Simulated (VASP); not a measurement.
# SiMoP3 (Immm) in VASP: single point with PBE

Aim: the single point of SiMoP3 with PBE.

Program: VASP 6.6.1. These are calculated values, not measurements. Logs are shortened: lines on timing, memory, paths and dates and some standing lists are left out, and cuts for length are marked.

## Step 1: The cell of the first run

Symmetry: Immm, No. 71, orthorhombic system. The conventional cell has a = 4.532 Å, b = 4.707 Å, c = 10.582 Å, α = 90.00°, β = 90.00°, γ = 90.00°. Si (site symmetry mmm) has 2 Mo at 2.35 Å within 3.1 Å. Mo (site symmetry mmm) has 4 P at 2.27 to 2.38 Å and 2 Si at 2.35 Å within 3.0 Å. Within 3.1 Å of P (site symmetry mm2) lie 1 Mo at 2.38 Å. Within 3.0 Å of P (site symmetry mmm) lie 2 Mo at 2.27 Å.

The cell was generated, and may not be a known phase.

## Step 2: Single point, PBE

The input, INCAR:

```
SYSTEM = SiMoP3
PREC     = Accurate       ! precision mode
ENCUT    = 500            ! plane-wave cutoff, eV
EDIFF    = 1E-6           ! SCF threshold, eV
ISMEAR   = 0              ! smearing method
SIGMA    = 0.2            ! smearing width, eV
LREAL    = .False.        ! projectors in reciprocal space
LASPH    = .True.         ! aspherical terms in the spheres
NELM     = 120            ! most SCF steps
ALGO     = Normal         ! electronic algorithm
ISIF     = 2              ! what is computed and relaxed
LWAVE    = .False.        ! write WAVECAR
LCHARG   = .True.         ! write CHGCAR
GGA      = PE             ! functional
LELF     = .True.         ! ELF
LVHAR    = .True.       
NBANDS   = 24             ! bands
GGA_COMPAT= .False.
```

The input, KPOINTS:

```
Automatic mesh
0
Gamma
  5 5 5
  0 0 0
```

The input, POSCAR:

```
SiMoP3
1.0
   -2.3537402490      2.2661172832      5.2910781831
    2.3537402490     -2.2661172832      5.2910781831
    2.3537402490      2.2661172832     -5.2910781831
Si Mo P
1 1 3
Direct
    0.0000000000      0.5000000000      0.5000000000
    0.0000000000      0.0000000000      0.0000000000
    0.7747733270      0.7747733270      0.0000000000
    0.5000000000      0.0000000000      0.5000000000
    0.2252266730      0.2252266730      0.0000000000
```

Potentials or basis: VASP PAW PBE potentials, release 64 (Si, Mo_sv, P).

The run is started by

```bash
$ cat potpaw_PBE.64/Si/POTCAR potpaw_PBE.64/Mo_sv/POTCAR potpaw_PBE.64/P/POTCAR > POTCAR
$ mpirun -np 1 vasp_std > vasp.out
```

OUTCAR:

```text
SYSTEM = SiMoP3
   PREC = Accurate
   ENCUT = 500
   EDIFF = 1E-6
   ISMEAR = 0
   LREAL = .False.
   LASPH = .True.
   NELM = 120
   ISIF = 2
   GGA = PE

 ion  position               nearest neighbor table
   1  0.000  0.500  0.500-   2 2.35   2 2.35
   2  0.000  0.000  0.000-   4 2.27   4 2.27   1 2.35   1 2.35   3 2.38   5 2.38
   3  0.775  0.775  0.000-   2 2.38
   4  0.500  0.000  0.500-   2 2.27   2 2.27
   5  0.225  0.225  0.000-   2 2.38

  LATTYP: Found a body centered orthorhombic cell.
 ALAT       =     4.5322345664
 B/A-ratio  =     1.0386665626
 C/A-ratio  =     2.3348651115

  Lattice vectors:

 A1 = (   2.3537402490,  -2.2661172832,  -5.2910781831)
 A2 = (  -2.3537402490,   2.2661172832,  -5.2910781831)
 A3 = (   2.3537402490,   2.2661172832,   5.2910781831)

Analysis of symmetry for initial positions (statically):
=====================================================================
 Subroutine PRICEL returns:
 Original cell was already a primitive cell.

 Routine SETGRP: Setting up the symmetry group for a
 body centered orthorhombic supercell.

 Subroutine GETGRP returns: Found  8 space group operations
 (whereof  8 operations were pure point group operations)
 out of a pool of  8 trial point group operations.

The static configuration has the point symmetry D_2h.

Analysis of symmetry for dynamics (positions and initial velocities):
=====================================================================
 Subroutine PRICEL returns:
 Original cell was already a primitive cell.

 Routine SETGRP: Setting up the symmetry group for a
 body centered orthorhombic supercell.

 Subroutine GETGRP returns: Found  8 space group operations
 (whereof  8 operations were pure point group operations)
 out of a pool of  8 trial point group operations.

The dynamic configuration has the point symmetry D_2h.

 Subroutine INISYM returns: Found  8 space group operations
 (whereof  8 operations are pure point group operations),
 and found     1 'primitive' translations

----------------------------------------------------------------------------------------

                                     Primitive cell

  volume of cell :     112.8873

  direct lattice vectors                    reciprocal lattice vectors
    -2.353740249  2.266117283  5.291078183     0.000000000  0.220641713  0.094498698
     2.353740249 -2.266117283  5.291078183     0.212427858  0.000000000  0.094498698
     2.353740249  2.266117283 -5.291078183     0.212427858  0.220641713  0.000000000

  length of vectors
     6.218592207  6.218592207  6.218592207     0.240026602  0.232498600  0.306281506

  position of ions in fractional coordinates (direct lattice)
     0.000000000  0.500000000  0.500000000
     0.000000000  0.000000000  0.000000000
     0.774773327  0.774773327  0.000000000
     0.500000000  0.000000000  0.500000000
     0.225226673  0.225226673  0.000000000

  ion indices of the primitive-cell ions
   primitive index   ion index
                 1           1
                 2           2
                 3           3
                 4           4
                 5           5

----------------------------------------------------------------------------------------

 KPOINTS: Automatic mesh

Automatic generation of k-mesh.
 Grid dimensions read from file:
 generate k-points for:    5    5    5

 Generating k-lattice:

  Cartesian coordinates                     Fractional coordinates (reciprocal lattice)
     0.000000000  0.044128343  0.018899740     0.200000000 -0.000000000  0.000000000
     0.042485572  0.000000000  0.018899740     0.000000000  0.200000000 -0.000000000
     0.042485572  0.044128343  0.000000000     0.000000000 -0.000000000  0.200000000

  Length of vectors
     0.048005320  0.046499720  0.061256301

  Shift w.r.t. Gamma in fractional coordinates (k-lattice)
     0.000000000  0.000000000  0.000000000

 Subroutine IBZKPT returns following result:
 ===========================================

 Found     27 irreducible k-points:

 Following reciprocal coordinates:
            Coordinates               Weight
  0.000000  0.000000  0.000000      1.000000
  0.200000  0.000000  0.000000      4.000000
  0.400000  0.000000 -0.000000      4.000000
 -0.000000  0.200000  0.000000      4.000000
  0.200000  0.200000  0.000000      8.000000
  0.400000  0.200000  0.000000      8.000000
[... 16 lines left out ...]
 -0.400000 -0.200000  0.200000      4.000000
 -0.200000 -0.200000  0.200000      2.000000
 [... further k-points ...]
   k-points           NKPTS =     27   k-points in BZ     NKDIM =     27   number of bands    NBANDS=     24
   number of dos      NEDOS =    301   number of ions     NIONS =      5
   total plane-waves  NPLWV = 110592
   dimension x,y,z NGX =    48 NGY =   48 NGZ =   48
   dimension x,y,z NGXF=    96 NGYF=   96 NGZF=   96
   ions per type =               1   1   3
   NGX,Y,Z   is equivalent  to a cutoff of  12.83, 12.83, 12.83 a.u.
   NGXF,Y,Z  is equivalent  to a cutoff of  25.66, 25.66, 25.66 a.u.
 SYSTEM =  SiMoP3
   PREC   = accura    normal or accurate (medium, high low for compatibility)
   ISTART =      0    job   : 0-new  1-cont  2-samecut
   ICHARG =      2    charge: 1-file 2-atom 10-const
   ISPIN  =      1    spin polarized calculation?
   LNONCOLLINEAR =      F non collinear calculations
   LSORBIT =      F    spin-orbit coupling
   LASPH  =      T    aspherical Exc in radial PAW
   ENCUT  =  500.0 eV  36.75 Ry    6.06 a.u.  11.34 11.34 11.34*2*pi/ulx,y,z
   NELM   =    120;   NELMIN=  2; NELMDL= -5     # of ELM steps
   EDIFF  = 0.1E-05   stopping-criterion for ELM
   LREAL  =      F    real-space projection
   EDIFFG = 0.1E-04   stopping-criterion for IOM
   NSW    =      0    number of steps for IOM
   IBRION =     -1    ionic relax: 0-MD 1-quasi-New 2-CG
   NFREE  =      0    steps in history (QN), initial steepest desc. (CG)
   ISIF   =      2    stress and relaxation
   ISYM   =      2    0-nonsym 1-usesym 2-fastsym
   POTIM  = 0.5000    time-step for ionic-motion
   TEBEG  =    0.0;   TEEND  =   0.0 temperature during run
   PSTRESS=    0.0 pullay stress
   NELECT =      33.0000    total number of electrons
   NUPDOWN=      -1.0000    fix difference up-down
   EMIN   =  10.00;   EMAX   =-10.00  energy-range for DOS
   EFERMI =   0.00;   METHOD = LEGACY
   ISMEAR =     0;   SIGMA  =   0.20  broadening in eV -4-tet -1-fermi 0-gaus
   EFERMI_NEDOS =   21; number of points for ismear=-14 and -15
   IALGO  =     38    algorithm
   IMIX   =      4    mixing-type and parameters
     AMIX     =   0.40;   BMIX     =  1.00
     AMIX_MAG =   1.60;   BMIX_MAG =  1.00
  volume/ion in A,a.u.               =      22.58       152.36
  Fermi-wavevector in a.u.,A,eV,Ry     =   1.086503  2.053194 16.061538  1.180490
  Thomas-Fermi vector in A             =   2.222642
   LORBIT       =      0    0 simple, 1 ext, 2 COOP (PROOUT), +10 PAW based schemes
   GGA     = PE    functional components
   LHFCALC =     F    Hartree Fock is set to
   AEXX    =    0.0000 exact exchange contribution
   IVDW    =     0    specifies the selected vdW correction
   LEPSILON=     F    determine dielectric tensor
   LRPA    =     F    only Hartree local field effects (RPA)
 non-spin polarized calculation
 Gauss-broadening in eV      SIGMA  =   0.20
  energy-cutoff  :      500.00
  volume of cell :      112.89
 maximum number of plane-waves:      2892
 NGX is ok and might be reduce to    48

 number of electron      32.9999999 magnetization

 Free energy of the ion-electron system (eV)
  ---------------------------------------------------
  ext. energy  EPLUGINS =         0.00000000
  ---------------------------------------------------
  free energy    TOTEN  =       -28.53087066 eV

  energy without entropy =      -28.46281707  energy(sigma->0) =      -28.49684386

 E-fermi :   4.9789     XC(G=0):  -9.5561

 val. band max:        4.9351218537   @ k =  -0.2000  -0.2000   0.2000
 cond. band min:       4.9994576353   @ k =  -0.4000   0.2000   0.0000
 fundamental gap:      0.0643357816
 Fermi energy:         4.9788789249

 k-point     1 :       0.0000    0.0000    0.0000
  band No.  band energies     occupation
      1     -55.7331      2.00000
      2     -30.0951      2.00000
      3     -29.9644      2.00000
      4     -29.8575      2.00000
      5      -6.7479      2.00000
      6      -4.8970      2.00000
[... 16 lines left out ...]
     23       7.5191      0.00000
     24       7.5951      0.00000

 k-point     2 :       0.2000    0.0000    0.0000
  band No.  band energies     occupation
      1     -55.7329      2.00000
      2     -30.1007      2.00000
      3     -29.9643      2.00000
      4     -29.8574      2.00000
      5      -6.4144      2.00000
      6      -4.7504      2.00000
[... 16 lines left out ...]
     23       7.8432      0.00000
     24       8.0060      0.00000

 k-point     3 :       0.4000    0.0000   -0.0000
  band No.  band energies     occupation
      1     -55.7327      2.00000
      2     -30.1097      2.00000
      3     -29.9641      2.00000
      4     -29.8572      2.00000
      5      -5.5374      2.00000
      6      -4.6355      2.00000
[... 16 lines left out ...]
     23       7.7946      0.00000
     24       8.2340      0.00000
[... 514 lines left out ...]
 k-point    23 :      -0.4000   -0.2000    0.2000
  band No.  band energies     occupation
      1     -55.7329      2.00000
      2     -30.1007      2.00000
      3     -29.9643      2.00000
      4     -29.8575      2.00000
      5      -6.1392      2.00000
      6      -4.9382      2.00000
[... 16 lines left out ...]
     23       7.6171      0.00000
     24       8.0414      0.00000

 k-point    24 :      -0.2000   -0.2000    0.2000
  band No.  band energies     occupation
      1     -55.7331      2.00000
      2     -30.0951      2.00000
      3     -29.9644      2.00000
      4     -29.8575      2.00000
      5      -6.6067      2.00000
      6      -5.0007      2.00000
[... 16 lines left out ...]
     23       7.7029      0.00000
     24       7.9681      0.00000

 [... further k-points ...]

------------------------ aborting loop because EDIFF is reached ----------------------------------------

  FORCE on cell =-STRESS in cart. coord.  units (eV):
  Direction    XX          YY          ZZ          XY          YZ          ZX
  --------------------------------------------------------------------------------------
  -------------------------------------------------------------------------------------
  Total        0.0918263      0.0377904     -0.0115192      0.0000000      0.0000000      0.0000000
  in kB        1.3032644      0.5363482     -0.1634881      0.0000000      0.0000000      0.0000000
  external PRESSURE =       0.5587082 kB  Pullay stress =       0.0000000 kB

 VOLUME and BASIS-vectors are now :
 -----------------------------------------------------------------------------
  energy-cutoff  :      500.00
  volume of cell :      112.89
      direct lattice vectors                 reciprocal lattice vectors
    -2.353740249  2.266117283  5.291078183     0.000000000  0.220641713  0.094498698
     2.353740249 -2.266117283  5.291078183     0.212427858  0.000000000  0.094498698
     2.353740249  2.266117283 -5.291078183     0.212427858  0.220641713  0.000000000

 POSITION                                       TOTAL-FORCE (eV/Angst)
 -----------------------------------------------------------------------------------
      2.35374      0.00000      0.00000        -0.000000     -0.000000     -0.000000
      0.00000      0.00000      0.00000        -0.000000     -0.000000     -0.000000
      0.00000      0.00000      8.19877         0.000000     -0.000000     -0.001072
      0.00000      2.26612      0.00000        -0.000000     -0.000000     -0.000000
      0.00000      0.00000      2.38338        -0.000000      0.000000      0.001072
 -----------------------------------------------------------------------------------
    total drift:                               -0.000000      0.000000      0.000000

  FREE ENERGIE OF THE ION-ELECTRON SYSTEM (eV)
  ---------------------------------------------------
  free  energy   TOTEN  =       -28.5308706551 eV

  energy  without entropy=      -28.4628170670  energy(sigma->0) =      -28.49684386
```

Wall time 81 s (1 thread of Intel Xeon (Emerald Rapids), shared host); peak memory 0.34 GiB.

Results:

```
Free energy            : -28.5309 eV
Pressure               : 0.1 GPa
Band gap on the k mesh : zero (an odd number of electrons rules out a gap without spin polarisation)
```

Caveat: an odd number of electrons without spin polarisation forces a metal; a magnetic or distorted state may lie lower.

The gap in the log of VASP goes by the Fermi energy; the results here count the filled bands.